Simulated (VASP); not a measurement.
# Sc in VASP: single point with PBE+D3(BJ)

Aim: the single point of Sc with PBE+D3(BJ).

Program: VASP 6.6.1. These are calculated values, not measurements. Logs are shortened: lines on timing, memory, paths and dates and some standing lists are left out, and cuts for length are marked.

## Step 1: The cell of the first run

The cell holds a molecule in a box, 1 atom: a = 15.000 Å, b = 15.500 Å, c = 16.000 Å, α = 90.00°, β = 90.00°, γ = 90.00°.

## Step 2: Single point, PBE+D3(BJ), collinear spin

The input, INCAR:

```
SYSTEM = Sc
ALGO = Normal ; EDIFF = 1E-6
ENCUT = 400 ; GGA = PE
GGA_COMPAT = .False. ; ISIF = 2
ISMEAR = 0 ; ISPIN = 2
ISYM = 0 ; IVDW = 12
LASPH = .True. ; LCHARG = .True.
LELF = .True. ; LMAXMIX = 4
LORBIT = 11 ; LREAL = .False.
LVHAR = .True. ; LWAVE = .False.
MAGMOM = 1 ; NBANDS = 16
NELM = 200 ; NELMDL = -8
PREC = Accurate ; SIGMA = 0.005
```

The input, KPOINTS:

```
k-points
0
Gamma
  1 1 1
  0 0 0
```

The input, POSCAR:

```
Sc
1.0
   15.0000000000      0.0000000000      0.0000000000
    0.0000000000     15.5000000000      0.0000000000
    0.0000000000      0.0000000000     16.0000000000
Sc
1
Direct
    0.5000000000      0.5000000000      0.5000000000
```

Potentials or basis: VASP PAW PBE potentials, release 64 (Sc_sv).

Launch:

```console
> cat potpaw_PBE.64/Sc_sv/POTCAR > POTCAR
> mpirun -np 1 vasp_gam > vasp.out
```

OUTCAR:

```text
SYSTEM = Sc
   EDIFF = 1E-6
   ENCUT = 400
   GGA = PE
   ISIF = 2
   ISMEAR = 0
   ISPIN = 2
   ISYM = 0
   IVDW = 12
   LASPH = .True.
   LORBIT = 11
   LREAL = .False.
   NELM = 200
   NELMDL = -8
   PREC = Accurate
 IVDW          = 12

 ion  position               nearest neighbor table
   1  0.500  0.500  0.500-

IMPORTANT INFORMATION: All symmetrisations will be switched off!
NOSYMM: (Re-)initialisation of all symmetry stuff for point group C_1.

----------------------------------------------------------------------------------------

                                     Primitive cell

  volume of cell :    3720.0000

  direct lattice vectors                    reciprocal lattice vectors
    15.000000000  0.000000000  0.000000000     0.066666667  0.000000000  0.000000000
     0.000000000 15.500000000  0.000000000     0.000000000  0.064516129  0.000000000
     0.000000000  0.000000000 16.000000000     0.000000000  0.000000000  0.062500000

  length of vectors
    15.000000000 15.500000000 16.000000000     0.066666667  0.064516129  0.062500000

  position of ions in fractional coordinates (direct lattice)
     0.500000000  0.500000000  0.500000000

  ion indices of the primitive-cell ions
   primitive index   ion index
                 1           1

----------------------------------------------------------------------------------------

 KPOINTS: k-points

Automatic generation of k-mesh.
 Grid dimensions read from file:
 generate k-points for:    1    1    1

 Generating k-lattice:

  Cartesian coordinates                     Fractional coordinates (reciprocal lattice)
     0.066666667  0.000000000  0.000000000     1.000000000  0.000000000  0.000000000
     0.000000000  0.064516129  0.000000000     0.000000000  1.000000000  0.000000000
     0.000000000  0.000000000  0.062500000     0.000000000  0.000000000  1.000000000

  Length of vectors
     0.066666667  0.064516129  0.062500000

  Shift w.r.t. Gamma in fractional coordinates (k-lattice)
     0.000000000  0.000000000  0.000000000

 Subroutine IBZKPT returns following result:
 ===========================================

 Found      1 irreducible k-points:

 Following reciprocal coordinates:
            Coordinates               Weight
  0.000000  0.000000  0.000000      1.000000
   k-points           NKPTS =      1   k-points in BZ     NKDIM =      1   number of bands    NBANDS=     16
   number of dos      NEDOS =    301   number of ions     NIONS =      1
   total plane-waves  NPLWV = ******
   dimension x,y,z NGX =    98 NGY =  108 NGZ =  108
   dimension x,y,z NGXF=   196 NGYF=  216 NGZF=  216
   ions per type =               1
   NGX,Y,Z   is equivalent  to a cutoff of  10.86, 11.58, 11.22 a.u.
   NGXF,Y,Z  is equivalent  to a cutoff of  21.72, 23.17, 22.44 a.u.
 SYSTEM =  Sc
   PREC   = accura    normal or accurate (medium, high low for compatibility)
   ISTART =      0    job   : 0-new  1-cont  2-samecut
   ICHARG =      2    charge: 1-file 2-atom 10-const
   ISPIN  =      2    spin polarized calculation?
   LNONCOLLINEAR =      F non collinear calculations
   LSORBIT =      F    spin-orbit coupling
   LASPH  =      T    aspherical Exc in radial PAW
   ENCUT  =  400.0 eV  29.40 Ry    5.42 a.u.  24.46 25.28 26.09*2*pi/ulx,y,z
   NELM   =    200;   NELMIN=  2; NELMDL= -8     # of ELM steps
   EDIFF  = 0.1E-05   stopping-criterion for ELM
   LREAL  =      F    real-space projection
   EDIFFG = 0.1E-04   stopping-criterion for IOM
   NSW    =      0    number of steps for IOM
   IBRION =     -1    ionic relax: 0-MD 1-quasi-New 2-CG
   NFREE  =      0    steps in history (QN), initial steepest desc. (CG)
   ISIF   =      2    stress and relaxation
   ISYM   =      0    0-nonsym 1-usesym 2-fastsym
   POTIM  = 0.5000    time-step for ionic-motion
   TEBEG  =    0.0;   TEEND  =   0.0 temperature during run
   PSTRESS=    0.0 pullay stress
   NELECT =      11.0000    total number of electrons
   NUPDOWN=      -1.0000    fix difference up-down
   EMIN   =  10.00;   EMAX   =-10.00  energy-range for DOS
   EFERMI =   0.00;   METHOD = LEGACY
   ISMEAR =     0;   SIGMA  =   0.01  broadening in eV -4-tet -1-fermi 0-gaus
   EFERMI_NEDOS =   21; number of points for ismear=-14 and -15
   IALGO  =     38    algorithm
   IMIX   =      4    mixing-type and parameters
     AMIX     =   0.40;   BMIX     =  1.00
     AMIX_MAG =   1.60;   BMIX_MAG =  1.00
  volume/ion in A,a.u.               =    3720.00     25103.80
  Fermi-wavevector in a.u.,A,eV,Ry     =   0.234977  0.444042  0.751233  0.055214
  Thomas-Fermi vector in A             =   1.033633
   LORBIT       =     11    0 simple, 1 ext, 2 COOP (PROOUT), +10 PAW based schemes
   GGA     = PE    functional components
   LHFCALC =     F    Hartree Fock is set to
   AEXX    =    0.0000 exact exchange contribution
   IVDW    =    12    specifies the selected vdW correction
   LEPSILON=     F    determine dielectric tensor
   LRPA    =     F    only Hartree local field effects (RPA)
 spin polarized calculation
 Gauss-broadening in eV      SIGMA  =   0.01
  energy-cutoff  :      400.00
  volume of cell :     3720.00
 maximum number of plane-waves:     33758
 NGX is ok and might be reduce to    98

 number of electron      11.0000003 magnetization       0.9999999

 Free energy of the ion-electron system (eV)
  ---------------------------------------------------
  ext. energy  EPLUGINS =         0.00000000
  ---------------------------------------------------
  free energy    TOTEN  =        -2.12935738 eV

  energy without entropy =       -2.12935738  energy(sigma->0) =       -2.12935738

 E-fermi :  -3.3458     XC(G=0):  -0.4160

 val. band max:       -3.4107688896   @ k =   0.0000   0.0000   0.0000
 cond. band min:      -2.9019812994   @ k =   0.0000   0.0000   0.0000
 fundamental gap:      0.5087875902
 Fermi energy:        -3.3457772814

 spin component 1

 k-point     1 :       0.0000    0.0000    0.0000
  band No.  band energies     occupation
      1     -54.6046      1.00000
      2     -33.4117      1.00000
      3     -33.1290      1.00000
      4     -33.1290      1.00000
      5      -4.0914      1.00000
      6      -3.4108      1.00000
      7      -2.9020      0.00000
      8      -2.9001      0.00000
      9      -2.8998      0.00000
     10      -2.5361      0.00000
     11      -1.4450      0.00000
     12      -1.4444      0.00000
     13      -1.1421      0.00000
     14      -0.1444      0.00000
     15       0.3773      0.00000
     16       0.4631      0.00000
 Fermi energy:        -3.3457772814

 spin component 2

 k-point     1 :       0.0000    0.0000    0.0000
  band No.  band energies     occupation
      1     -53.9615      1.00000
      2     -33.2361      1.00000
      3     -32.2423      1.00000
      4     -32.2420      1.00000
      5      -3.8808      1.00000
      6      -2.7003      0.00000
      7      -2.6256      0.00000
      8      -2.6256      0.00000
      9      -2.2011      0.00000
     10      -1.5842      0.00000
     11      -1.5506      0.00000
     12      -0.9964      0.00000
     13      -0.9953      0.00000
     14      -0.1300      0.00000
     15       0.3990      0.00000
     16       0.4537      0.00000

------------------------ aborting loop because EDIFF is reached ----------------------------------------

 Edisp (eV)   -0.00030

 E8    (eV) :    -0.0000

  FORCE on cell =-STRESS in cart. coord.  units (eV):
  Direction    XX          YY          ZZ          XY          YZ          ZX
  --------------------------------------------------------------------------------------
  -------------------------------------------------------------------------------------
  Total      -0.02540    -0.02268    -0.02111     0.00000     0.00000     0.00000
  in kB      -0.01094    -0.00977    -0.00909     0.00000     0.00000     0.00000
  external pressure =       -0.01 kB  Pullay stress =        0.00 kB

 VOLUME and BASIS-vectors are now :
 -----------------------------------------------------------------------------
  energy-cutoff  :      400.00
  volume of cell :     3720.00
      direct lattice vectors                 reciprocal lattice vectors
    15.000000000  0.000000000  0.000000000     0.066666667  0.000000000  0.000000000
     0.000000000 15.500000000  0.000000000     0.000000000  0.064516129  0.000000000
     0.000000000  0.000000000 16.000000000     0.000000000  0.000000000  0.062500000

 POSITION                                       TOTAL-FORCE (eV/Angst)
 -----------------------------------------------------------------------------------
      7.50000      7.75000      8.00000        -0.000001      0.000006      0.000004
 -----------------------------------------------------------------------------------
    total drift:                               -0.000001      0.000006      0.000004

  FREE ENERGIE OF THE ION-ELECTRON SYSTEM (eV)
  ---------------------------------------------------
  free  energy   TOTEN  =        -2.1296596375 eV

  energy  without entropy=       -2.1296596375  energy(sigma->0) =       -2.12965964

 total charge

# of ion       s       p       d       tot
------------------------------------------
    1        2.403   5.929   0.904   9.235

 magnetization (x)

# of ion       s       p       d       tot
------------------------------------------
    1        0.024   0.001   0.748   0.772
```

Run time: 10 min. Hardware: 1 thread of Intel Xeon (Emerald Rapids), shared host; peak memory 2.4 GiB.

What came out:

```
Free energy                                           : -2.1297 eV
Gap between the frontier levels                       : 0.51 eV
Net moment                                            : 1.00 μB per cell
Site moments                                          : Sc +0.77 μB
Valence electrons inside the program's atomic spheres : Sc 9.23
Dispersion energy per atom                            : 0.000 eV
```
